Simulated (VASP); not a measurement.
Here is a VASP 6.6.1 calculation.

INCAR

```
SYSTEM = Ti3Al
PREC = Accurate
ENCUT = 520
EDIFF = 1E-7
ISMEAR = 0
SIGMA = 0.15
LREAL = .False.
LASPH = .True.
NELM = 60
ALGO = Fast
ISIF = 2
LWAVE = .False.
LCHARG = .False.
GGA = PS
NBANDS = 28
```

KPOINTS

```
regular mesh
0
Gamma
  12 12 12
  0 0 0
```

Contents of POSCAR:

```
Ti3Al
1.0
    0.0000000000      3.2562326158      3.2562326158
    3.2562326158      0.0000000000      3.2562326158
    3.2562326158      3.2562326158      0.0000000000
Ti Al
3 1
Direct
    0.7500000000      0.7500000000      0.7500000000
    0.2500000000      0.2500000000      0.2500000000
    0.0000000000      0.0000000000      0.0000000000
    0.5000000000      0.5000000000      0.5000000000
```

Potentials or basis: VASP PAW PBE potentials, release 64 (Ti_sv, Al).

Run with:

```console
$ cat potpaw_PBE.64/Ti_sv/POTCAR potpaw_PBE.64/Al/POTCAR > POTCAR
$ mpirun -np 1 vasp_std > vasp.out
```

**Question.** Predict the band gap on the k mesh.

**Answer.** Zero (an odd number of electrons rules out a gap without spin polarisation).

**Question.** Predict the pressure.

**Answer.** -7.0 GPa.

Caveat: the cell stands under tension; the PAW data sets were made with another functional, which shifts forces and pressure a little.

The PBEsol single point behind this (4 atoms in its input) needed 7 min of wall time on one MPI rank of AMD EPYC 9R45 (Zen 5). The host was shared with other jobs, which can slow a run.
